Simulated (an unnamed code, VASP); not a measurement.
# SrLaMg6 in VASP and in the unnamed code

```
La Sr Mg
1.0
     5.31994    0.00000    0.00000
     0.00000    3.67464    5.72187
     0.00000   -3.67464    5.72187
La Sr Mg
1 1 6
Cartesian
  2.6600 0.0000 9.6730
  2.6600 0.0000 3.8676
  0.0000 0.0000 1.6661
  0.0000 0.0000 7.5128
  0.0000 1.8818 4.8400
  0.0000 -1.8818 4.8400
  2.6600 1.8003 6.6878
  2.6600 -1.8003 6.6878
```

Alike in both runs: task single point; functional PBE; k mesh 5 × 5 × 5; occupations fermi-dirac, width 0.05 eV; no spin polarisation.

|  | VASP | unnamed code |
| --- | --- | --- |
| version | VASP 6.6.1 | unnamed code |
| potentials or method | VASP PAW PBE potentials, release 64 (La, Sr_sv, Mg) | unnamed-code PAW |
| plane-wave cutoff (eV) | 520 | 420 |
| valence electrons in the cell | 33 | 81 |

The unnamed code gave:

- gap on the k mesh at the Fermi level (eV): none
- pressure (GPa): 1.2
- traceless stress, the component that is largest in VASP (GPa): 0.08
- rms of the force components (eV/Å): 0.051

**Question.** Which values does VASP return?

**Answer.** gap on the k mesh at the Fermi level (eV): none; pressure (GPa): 1.2; traceless stress, the component that is largest in VASP (GPa): 0.07; rms of the force components (eV/Å): 0.052.

Atom by atom the forces differ by 0.002 eV/Å (rms over components). A gap of «none» marks a metal or a gap that the smearing closes. The functional is the same, so the differences come from potentials, cutoffs and numerics. VASP's potentials hold 33 valence electrons a cell and the unnamed code's 81, so a difference there can come from the potentials and not from the codes.

Neither program's run includes spin-orbit coupling.

Cost of the runs:

|  | VASP | unnamed code |
| --- | --- | --- |
| wall time | not given | 11 s |
| run on | 1 core | 4 threads |
| processor | Intel Xeon Platinum 8488C (Sapphire Rapids) | Arm Neoverse V1 |
| launch command | `mpirun -np 1 vasp_std > vasp.out` | `dft run input.yaml --threads 4 --pin off --max-ram 10240MiB --backend cpu --events-out ev --progress --plain --runs-dir out` |

Each time is that of a single run on a host shared with other jobs, which can slow it. A time includes anything else that the run computed. The unnamed code was a development build.
